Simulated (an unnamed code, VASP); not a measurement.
SrTe: VASP beside the unnamed code

```
Sr Te
1.0
     0.00000    3.31000    3.31000
     3.31000    0.00000    3.31000
     3.31000    3.31000    0.00000
Sr Te
1 1
Cartesian
  0.0000 0.0000 0.0000
  3.3100 3.3100 3.3100
```

Alike in both runs: task relaxation of cell and atoms; functional PBEsol; k mesh 8 × 8 × 8; occupations gaussian, width 0.02 eV; no spin polarisation.

```csv
,VASP,unnamed code
version,VASP 6.6.1,unnamed code
potentials or method,"VASP PAW PBE potentials, release 64 (Sr_sv, Te)","scalar-relativistic, plane waves, PAW"
plane-wave cutoff (eV),500,420
valence electrons in the cell,16,26
```

```tsv
	VASP	unnamed code	unnamed code less VASP
gap on the k mesh at the Fermi level, each at its own relaxed structure (eV)	1.55	1.57	+0.016
relaxed volume (Å³/atom)	36.18	36.03	-0.151
relaxed length of the cell vector where the two differ most in proportion (Å)	4.678	4.671	-0.0065
```

VASP's potentials were made for PBE, not for PBEsol, and the unnamed code warns of the same on its side. VASP's potentials hold 16 valence electrons a cell and the unnamed code's 26, so a difference there can come from the potentials and not from the codes.

Neither program's run includes spin-orbit coupling.

Time and hardware:

|  | VASP | unnamed code |
| --- | --- | --- |
| wall time | not given | 3 s |
| run on | 1 core | 2 threads |
| processor | Intel Xeon Platinum 8259CL (Skylake/Cascade Lake) | AMD EPYC 7R13 (Zen 3) |
| launch command | `mpirun -np 1 vasp_std > vasp.out` | `dft run input.yaml --threads 2 --pin off --max-ram 32768MiB --backend cpu --events-out ev --progress --plain --runs-dir out` |

Each run was timed once on a shared host, so it is rough. The unnamed code's time covers its whole relaxation, of 3 steps. The unnamed code was a development build.
